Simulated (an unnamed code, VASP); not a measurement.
## One calculation of BaAs2Rh2, two programs

INCAR

```
SYSTEM = BaAs2Rh2
ALGO = Normal
EDIFF = 1E-8
ENCUT = 460
GGA_COMPAT = .False.
ISIF = 2
ISMEAR = -1
LASPH = .True.
LCHARG = .False.
LEFG = .True.
LREAL = .False.
LWAVE = .False.
NBANDS = 45
NELM = 120
PREC = Accurate
SIGMA = 0.15
```

File KPOINTS:

```
k-points
0
Gamma
  12 12 12
  0 0 0
```

The input POSCAR:

```
BaAs2Rh2
1.0
   -1.9993512079      1.9993512079      6.3143327802
    1.9993512079     -1.9993512079      6.3143327802
    1.9993512079      1.9993512079     -6.3143327802
Ba As Rh
1 2 2
Direct
    0.0000000000      0.0000000000      0.0000000000
    0.3576315674      0.3576315674      0.0000000000
    0.6423684326      0.6423684326      0.0000000000
    0.7500000000      0.2500000000      0.5000000000
    0.2500000000      0.7500000000      0.5000000000
```

Input for the unnamed code:

```yaml
crystal:
  lattice:
    - [-1.9993512079, 1.9993512079, 6.3143327802]
    - [1.9993512079, -1.9993512079, 6.3143327802]
    - [1.9993512079, 1.9993512079, -6.3143327802]
  atoms:
    - { symbol: Ba, position: [0.0, 0.0, 0.0] }
    - { symbol: As, position: [0.3576315674, 0.3576315674, 0.0] }
    - { symbol: As, position: [0.6423684326, 0.6423684326, 0.0] }
    - { symbol: Rh, position: [0.75, 0.25, 0.5] }
    - { symbol: Rh, position: [0.25, 0.75, 0.5] }
basis:
  ecutwfc: 420
kpoints:
  mp_grid: { grid: [12, 12, 12] }
hamiltonian:
  xc: lda
scf:
  occupations: { method: fermi_dirac, width: 0.15 }
output:
  forces: true
  stress: true
  eigenvalues: true
  efg: {}
checkpoint:
  read: start.run
  write: ck
  compress: false
  write_wavefunctions: false
  write_every: 100000
```

Alike in both runs: task electric field gradients; functional LDA; k mesh 12 × 12 × 12; occupations fermi-dirac, width 0.15 eV; no spin polarisation.

|  | VASP | unnamed code |
| --- | --- | --- |
| version | VASP 6.6.1 | unnamed code |
| potentials or method | VASP PAW LDA potentials, release 64 (Ba_sv, As_d, Rh_sv_GW) | scalar-relativistic, plane waves, PAW |
| plane-wave cutoff (eV) | 460 | 420 |
| valence electrons in the cell | 74 | 74 |

VASP gave:

| Quantity | Value |
| --- | --- |
| gap on the k mesh at the Fermi level (eV) | none |
| rms of the force components (eV/Å) | 0.009 |
| size of Vzz on the site where it differs most (V/Å²) | 14.9 |

Question: Which values does the unnamed code return?

Answer: gap on the k mesh at the Fermi level (eV): none; rms of the force components (eV/Å): 0.000; size of Vzz on the site where it differs most (V/Å²): 7.2.

LDA's correlation is that of Perdew and Zunger in VASP and of Perdew and Wang (1992) in the unnamed code. Atom by atom the forces differ by 0.009 eV/Å (rms over components). A gap of «none» marks a metal or a gap that the smearing closes.

Spin-orbit coupling is off throughout.

How long it took:

- unnamed code: 45 s of wall time on 2 threads of an Intel Xeon at 2.5 GHz (Skylake/Cascade Lake), started by `dft run input.yaml --threads 2 --pin off --max-ram 6144MiB --backend cpu --events-out ev --progress --plain --runs-dir out`.

Each time is that of a single run on a host shared with other jobs, which can slow it. A time includes anything else that the run computed. The unnamed code was a development build. These times show the scale of the cost.
